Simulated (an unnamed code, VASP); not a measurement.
Tl: VASP beside the unnamed code

The input POSCAR:

```
Tl
1.0
   -2.0089350000      1.9410000000      1.9410000000
    2.0089350000     -1.9410000000      1.9410000000
    2.0089350000      1.9410000000     -1.9410000000
Tl
1
Direct
    0.0000000000      0.0000000000      0.0000000000
```

The input INCAR.step1:

```
ALGO     = Normal         # electronic algorithm
EDIFF    = 1E-4           # SCF threshold, eV
ENCUT    = 520            # plane-wave cutoff, eV
GGA      = PE             # functional
ISMEAR   = 0              # smearing method
LASPH    = T              # aspherical terms in the spheres
LCHARG   = F              # write CHGCAR
LREAL    = F              # projectors in reciprocal space
LWAVE    = T              # write WAVECAR
NBANDS   = 12             # bands
NELM     = 100            # most SCF steps
PREC     = Accurate       # precision mode
SIGMA    = 0.15           # smearing width, eV
```

The input INCAR.step2:

```
ALGO     = Normal         # electronic algorithm
EDIFF    = 1E-6           # SCF threshold, eV
ENCUT    = 520            # plane-wave cutoff, eV
ISIF     = 2              # what is computed and relaxed
ISMEAR   = 0              # smearing method
ISTART   = 1            
LASPH    = T              # aspherical terms in the spheres
LCHARG   = F              # write CHGCAR
LMIXTAU  = T            
LREAL    = F              # projectors in reciprocal space
LWAVE    = F              # write WAVECAR
METAGGA  = R2SCAN         # meta-GGA
NBANDS   = 12             # bands
NELM     = 100            # most SCF steps
PREC     = Accurate       # precision mode
SIGMA    = 0.15           # smearing width, eV
```

Contents of KPOINTS:

```
k-points
0
Gamma
  18 18 18
```

Input for the unnamed code:

```yaml
crystal:
  lattice:
    - [-2.008935, 1.941, 1.941]
    - [2.008935, -1.941, 1.941]
    - [2.008935, 1.941, -1.941]
  atoms:
    - { symbol: Tl, position: [0.0, 0.0, 0.0] }
basis:
  ecutwfc: 500
kpoints:
  mp_grid: { grid: [18, 18, 18] }
hamiltonian:
  xc: r2scan
scf:
  occupations: { method: gaussian, width: 0.15 }
output:
  forces: true
  stress: true
  eigenvalues: true
```

Change from the starting cell: strain +0.0350 x Voigt [1, 0, 0, 0, 0, 0], atoms carried along.

Alike in both runs: task single point; functional r2SCAN; k mesh 18 × 18 × 18; occupations gaussian, width 0.15 eV; no spin polarisation.

|  | VASP | unnamed code |
| --- | --- | --- |
| version | VASP 6.6.1 | unnamed code |
| potentials or method | VASP PAW PBE potentials, release 64 (Tl_d) | scalar-relativistic, plane waves, PAW |
| plane-wave cutoff (eV) | 520 | 500 |
| valence electrons in the cell | 13 | 13 |

The unnamed code gave:

```
gap on the k mesh at the Fermi level (eV)                     : none
pressure (GPa)                                                : -0.2
traceless stress, the component that is largest in VASP (GPa) : -0.27
```

Estimate VASP's values.

gap on the k mesh at the Fermi level (eV): none; pressure (GPa): -0.3; traceless stress, the component that is largest in VASP (GPa): -0.27.

VASP's potentials were made for PBE, not for r2SCAN. A gap of «none» marks a metal or a gap that the smearing closes.

Spin-orbit coupling is off throughout.

How long it took:

- unnamed code: 22 s of wall time on 1 thread of an Arm Neoverse V1, started by `dft run input.yaml --threads 1 --pin off --max-ram 2560MiB --backend cpu --events-out ev --progress --plain --runs-dir out`.

Each run was timed once on a shared host, so it is rough. A time includes anything else that the run computed. The unnamed code was a development build. These times show the scale of the cost.
